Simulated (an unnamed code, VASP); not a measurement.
Two plane-wave programs on SnSe2

```xyz
3
Lattice="3.8759 0.0000 0.0000 -1.9380 3.3566 0.0000 0.0000 0.0000 6.7862" Properties=species:S:1:pos:R:3 pbc="T T T"
Sn    0.0000    0.0000    0.0000
Se    0.0000    2.2378    1.5902
Se    1.9380    1.1189    5.1959
```

Alike in both runs: functional PBE; k mesh 6 × 6 × 4; occupations gaussian, width 0.1 eV; no spin polarisation.

The unnamed code relaxed the structure, and its values are those at the end. VASP's run is a single point on that final structure, the one shown.

```csv
,VASP,unnamed code
version,VASP 6.6.1,unnamed code
potentials or method,"VASP PAW PBE potentials, release 64 (Sn_d, Se)","scalar-relativistic, plane waves, PAW"
plane-wave cutoff (eV),520,420
valence electrons in the cell,26,46
```

|  | VASP | unnamed code | unnamed code less VASP |
| --- | --- | --- | --- |
| gap on the k mesh at the Fermi level (eV) | 0.70 | 0.71 | +0.002 |
| least direct gap on the mesh (eV) | 1.11 | 1.11 | +0.003 |
| pressure (GPa) | 0.2 | 0.1 | -0.05 |
| rms of the force components (eV/Å) | 0.012 | 0.007 | -0.0056 |

VASP's potentials hold 26 valence electrons a cell and the unnamed code's 46, so a difference there can come from the potentials and not from the codes.

Run times:

- unnamed code: 10 s of wall time on 1 thread of an AMD EPYC 9R45 (Zen 5), started by `dft run input.yaml --threads 1 --pin off --max-ram 2560MiB --backend cpu --events-out ev --progress --plain --runs-dir out`.

Each run was timed once on a shared host, so it is rough. The unnamed code's time covers its whole relaxation, of 7 steps. The unnamed code was a development build. These times show the scale of the cost.
